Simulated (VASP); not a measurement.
Write the native input for VASP 6.6.1 that does the following.

| Property | Result |
| --- | --- |
| Task | single point |
| Functional | r2SCAN |
| Dispersion | rVV10 |
| Potentials or basis | VASP PAW PBE potentials, release 64 (Bi_d, As, P) |
| Cutoff | 520 eV |
| k mesh | 4 × 4 × 6 |
| Occupations | fermi-dirac, width 0.03 eV |
| Spin | no spin polarisation |
| Dipole correction | no |
| Further INCAR settings | ALGO = Normal; EDIFF = 1e-06; NBANDS = 35 |

BiAs3P4:

```
CELL_PARAMETERS angstrom
3.77564 -5.35096 0.00000
3.77564 5.35096 0.00000
0.00000 0.00000 3.76550
ATOMIC_POSITIONS crystal
Bi 0.50000 0.50000 0.00000
As 0.00000 0.50000 0.50000
As 0.50000 0.00000 0.50000
As 0.00000 0.00000 0.00000
P 0.24091 0.75909 0.00000
P 0.76924 0.76924 0.50000
P 0.23076 0.23076 0.50000
P 0.75909 0.24091 0.00000
```

These files were run (other wordings do the same):

POSCAR

```
BiAs3P4
1.0
    3.7756424895     -5.3509582616      0.0000000000
    3.7756424895      5.3509582616      0.0000000000
    0.0000000000      0.0000000000      3.7654983097
Bi As P
1 3 4
Direct
    0.5000000000      0.5000000000      0.0000000000
    0.0000000000      0.5000000000      0.5000000000
    0.5000000000      0.0000000000      0.5000000000
    0.0000000000      0.0000000000      0.0000000000
    0.2409131290      0.7590868710      0.0000000000
    0.7692396268      0.7692396268      0.5000000000
    0.2307603732      0.2307603732      0.5000000000
    0.7590868710      0.2409131290      0.0000000000
```

INCAR.step1

```
SYSTEM = BiAs3P4
  PREC = Accurate
  ENCUT = 520
  ISMEAR = -1
  SIGMA = 0.03
  LREAL = .FALSE.
  LASPH = .TRUE.
  NELM = 100
  NBANDS = 35
  GGA = PE
  ALGO = Normal
  EDIFF = 1E-4
  LWAVE = .TRUE.
  LCHARG = .FALSE.
```

INCAR.step2

```
SYSTEM = BiAs3P4
  PREC = Accurate
  ENCUT = 520
  EDIFF = 1E-6
  ISMEAR = -1
  SIGMA = 0.03
  LREAL = .FALSE.
  LASPH = .TRUE.
  NELM = 100
  ALGO = Normal
  ISIF = 2
  LWAVE = .FALSE.
  LCHARG = .FALSE.
  METAGGA = R2SCAN
  LMIXTAU = .TRUE.
  LUSE_VDW = .TRUE.
  IVDW_NL = 2
  BPARAM = 11.95
  CPARAM = 0.0093
  NBANDS = 35
  ISTART = 1
```

KPOINTS

```
Automatic mesh
0
G
  4 4 6
  0 0 0
```

Potentials or basis: VASP PAW PBE potentials, release 64 (Bi_d, As, P).

Command:

```sh
$ cat potpaw_PBE.64/Bi_d/POTCAR potpaw_PBE.64/As/POTCAR potpaw_PBE.64/P/POTCAR > POTCAR
$ cp INCAR.step1 INCAR
$ mpirun -np 1 vasp_std > vasp.out
$ cp INCAR.step2 INCAR
$ mpirun -np 1 vasp_std > vasp.out
```

Results of the run:

```
Pressure               : 0.1 GPa
Largest force          : 0.008 eV/Å
Band gap on the k mesh : zero (bands 25 and 26 overlap by 0.64 eV)
```

Caveat: the PAW data sets were made with another functional, which shifts forces and pressure a little; spin-orbit coupling is left out, which moves the levels of the heavy elements.

Wall time 5.7 min on 1 thread of Intel(R) Xeon(R) Platinum 8488C (Sapphire Rapids), with other jobs on the host, peak memory 0.62 GiB.
